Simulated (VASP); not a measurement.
## In2GaAs3: single point with PBE

The system is In2GaAs3.

```xyz
12
Lattice="4.2626 0.0000 0.0000 -2.1313 3.6915 0.0000 0.0000 0.0000 21.0890" Properties=species:S:1:pos:R:3 pbc="T T T"
In    0.0000    2.4610    6.9758
In    0.0000    2.4610    0.0660
In    2.1313    1.2305   10.6105
In    2.1313    1.2305   17.5203
Ga    0.0000    2.4610   14.0602
Ga    2.1313    1.2305    3.5157
As    0.0000    2.4610    2.7533
As    0.0000    2.4610    9.6478
As    0.0000    2.4610   16.5621
As    2.1313    1.2305    6.0176
As    2.1313    1.2305   13.2978
As    2.1313    1.2305   20.1923
```

| Quantity | Value |
| --- | --- |
| Program | VASP 6.6.1 |
| Task | single point |
| Functional | PBE |
| Potentials or basis | VASP PAW PBE potentials, release 64 (In_d, Ga_d, As) |
| Cutoff | 500 eV |
| k mesh | 12 × 12 × 2 |
| Occupations | fermi-dirac, width 0.15 eV |
| Spin | no spin polarisation |

```
Pressure               : 0.1 GPa
Largest force          : 0.007 eV/Å
Band gap on the k mesh : zero (filled and empty bands touch)
```

Forces on the atoms (eV/Å):
```
In   0.000  0.000  0.001
In   0.000  0.000  0.001
In   0.000  0.000  0.001
In   0.000  0.000  0.001
Ga   0.000  0.000 -0.003
Ga   0.000  0.000 -0.003
As   0.000  0.000 -0.005
As   0.000  0.000 -0.001
As   0.000  0.000  0.007
As   0.000  0.000  0.007
As   0.000  0.000 -0.005
As   0.000  0.000 -0.001
```

Levels at points of the mesh, in eV from the Fermi level:
```
           k point  band 50  band 51  band 52  band 53  band 54  band 55  band 56  band 57  band 58  band 59
(0.00, 0.00, 0.00)    -0.62    -0.49    -0.45    -0.45    -0.23    -0.23    -0.02     0.35     1.01     1.03
(0.50, 0.00, 0.00)    -1.89    -1.72    -1.70    -1.55    -1.23     0.66     0.85     1.02     1.30     1.58
(0.00, 0.00, 0.50)    -0.78    -0.31    -0.31    -0.31    -0.31    -0.06    -0.06     0.68     0.68     1.15
(0.50, 0.00, 0.50)    -2.00    -1.95    -1.95    -1.34    -1.34     0.86     0.86     1.24     1.24     1.45
```

Run time: 11 min on 1 thread of Intel(R) Xeon(R) Platinum 8488C (Sapphire Rapids), on a shared host, peak memory 0.83 GiB.

Caveat: semilocal functionals underestimate gaps, and a narrow one can read as zero; spin-orbit coupling is left out, which moves the levels of the heavy elements.
